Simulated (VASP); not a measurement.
# TmSb2Cl2 (P-3m1) in VASP: a series of runs, part 3 of 3

VASP 6.6.1. The steps go on from the part before.

## (5) Single point, PBE

This run uses another cell than the first one, of 36.21 Å³/atom.

INCAR

```
ALGO = Normal
EDIFF = 1E-6
ENCUT = 500
GGA = PE
GGA_COMPAT = F
ISIF = 2
ISMEAR = 0
LASPH = T
LCHARG = T
LELF = T
LMAXMIX = 6
LREAL = F
LVHAR = T
LWAVE = F
NBANDS = 24
NELM = 200
PREC = Accurate
SIGMA = 0.1
```

KPOINTS

```
k-points
0
Gamma
  12 12 6
```

POSCAR

```
TmSb2Cl2
1.0
    5.4742924156      0.0000000000      0.0000000000
   -2.7371462078      4.7408762997      0.0000000000
    0.0000000000      0.0000000000      6.9758504665
Tm Sb Cl
1 2 2
Direct
    0.0000000000      0.0000000000      0.5000000000
    0.6666666667      0.3333333333      0.5618162842
    0.3333333333      0.6666666667      0.4381837158
    0.6666666667      0.3333333333      0.1986100109
    0.3333333333      0.6666666667      0.8013899891
```

Command:

```
$ cat potpaw_PBE.64/Tm_3/POTCAR potpaw_PBE.64/Sb/POTCAR potpaw_PBE.64/Cl/POTCAR > POTCAR
$ mpirun -np 1 vasp_std > vasp.out
```

Run time: 4 min. Hardware: 1 thread of Intel Xeon 6975P-C (Granite Rapids), shared host; peak memory 0.58 GiB.

Results (log left out):

- Free energy: -18.5158 eV
- Pressure: 0.1 GPa
- Largest force: 0.027 eV/Å
- Band gap on the k mesh: zero (an odd number of electrons rules out a gap without spin polarisation)

Forces on the atoms (eV/Å):
```
Tm   0.000  0.000  0.000
Sb   0.000  0.000  0.000
Sb   0.000  0.000  0.000
Cl   0.000  0.000  0.027
Cl   0.000  0.000 -0.027
```

Stress tensor (GPa, compression positive):
```
 0.19  0.00  0.00
 0.00  0.19  0.00
 0.00  0.00 -0.11
```

Levels at points of the mesh, in eV from the Fermi level:
```
           k point  band 14  band 15  band 16  band 17  band 18  band 19  band 20  band 21
(0.00, 0.00, 0.00)    -2.35    -2.35    -0.04    -0.04     0.45     1.55     1.55     1.57
(0.50, 0.00, 0.00)    -2.46    -1.89    -0.46     0.16     0.81     1.29     1.78     2.19
(0.00, 0.00, 0.50)    -2.32    -2.32    -0.08    -0.08     0.19     0.59     1.54     1.61
(0.50, 0.00, 0.50)    -2.65    -1.78    -0.46    -0.03     0.52     1.46     1.64     1.77
```

Caveat: spin-orbit coupling is left out, which moves the levels of the heavy elements; the 4f electrons are frozen in the core, so they carry no moment and show no levels; an odd number of electrons without spin polarisation forces a metal; a magnetic or distorted state may lie lower; the run has no spin polarisation. Spin polarisation is off, so any magnetic state and its effect on volume and gap are missing.

## (6) The runs side by side

| task | cell | k mesh | gap on the mesh (eV) | pressure (GPa) | largest force (eV/Å) |
| --- | --- | --- | --- | --- | --- |
| single point | a = 4.247, b = 4.247, c = 10.204 Å, angles 90.0, 90.0, 120.0°, 5 atoms, atomic positions A | 6 × 6 × 2 | none | 0.4 | 0.05 |
| relaxation of cell and atoms | relaxed from a = 4.097, b = 4.097, c = 11.007 Å, angles 90.0, 90.0, 120.0°, 5 atoms, atomic positions B | 6 × 6 × 2 | none | 0.1 | 0.04 |
| single point | a = 5.474, b = 5.474, c = 6.976 Å, angles 90.0, 90.0, 120.0°, 5 atoms, atomic positions C | 12 × 12 × 4 | none | 0.1 | 0.03 |
| single point | a = 5.474, b = 5.474, c = 6.976 Å, angles 90.0, 90.0, 120.0°, 5 atoms, atomic positions C | 12 × 12 × 6 | none | 0.1 | 0.03 |

Alike in all rows: level PBE; potentials or basis VASP PAW PBE potentials, release 64 (Tm_3, Sb, Cl), 4f in core; no spin polarisation; cutoff (eV) 500; smearing gaussian 0.1 eV.

Caveats: spin-orbit coupling is left out, which moves the levels of the heavy elements; the 4f electrons are frozen in the core, so they carry no moment and show no levels; an odd number of electrons without spin polarisation forces a metal; a magnetic or distorted state may lie lower; the run has no spin polarisation; this functional lacks dispersion, which binds layers or chains, so the pressure and a relaxed spacing across them are unreliable (at least some runs); a cell axis changed by over 15 % at a fixed basis, so the end point is rough (at least some runs).

Absolute energies hang on the potentials; compare differences alone.
